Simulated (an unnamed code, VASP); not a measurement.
Two plane-wave programs on InSb

```
In Sb
1.0
     4.64532    0.00000    0.00000
    -2.32266    4.02297    0.00000
     0.00000    0.00000   19.04912
In Sb
2 2
Direct
  0.33333 0.66667 0.27689
  0.00000 0.00000 0.56428
  0.66667 0.33333 0.23623
  0.33333 0.66667 0.52362
```

Alike in both runs: task single point; functional PBE; dispersion D3(BJ); k mesh 6 × 6 × 1; occupations gaussian, width 0.05 eV; no spin polarisation.

|  | VASP | unnamed code |
| --- | --- | --- |
| version | VASP 6.6.1 | unnamed code |
| potentials or method | VASP PAW PBE potentials, release 64 (In_d, Sb), cutoff 400 eV | scalar-relativistic, plane waves, PAW |
| valence electrons in the cell | 36 | 56 |

The unnamed code gave:

| Item | Value |
| --- | --- |
| gap on the k mesh at the Fermi level (eV) | 0.09 |
| least direct gap on the mesh (eV) | 0.09 |
| rms of the force components (eV/Å) | 0.052 |

Task: Which values does VASP return?

Result: gap on the k mesh at the Fermi level (eV): 0.09; least direct gap on the mesh (eV): 0.09; rms of the force components (eV/Å): 0.054.

VASP's potentials hold 36 valence electrons a cell and the unnamed code's 56, so a difference there can come from the potentials and not from the codes.

Neither program's run includes spin-orbit coupling.

Time and hardware:

|  | VASP | unnamed code |
| --- | --- | --- |
| wall time | not given | 4.5 s |
| run on | 1 core | 1 thread |
| processor | Intel Xeon Platinum 8559C (Emerald Rapids) | Intel Xeon Platinum 8559C (Emerald Rapids) |
| launch command | `mpirun -np 1 vasp_std > vasp.out` | `dft run input.yaml --threads 1 --pin off --max-ram 3072MiB --backend cpu --events-out ev --progress --plain --runs-dir out` |

Each run was timed once on a shared host, so it is rough. A run may also have computed things that aren't shown. The unnamed code was a development build.
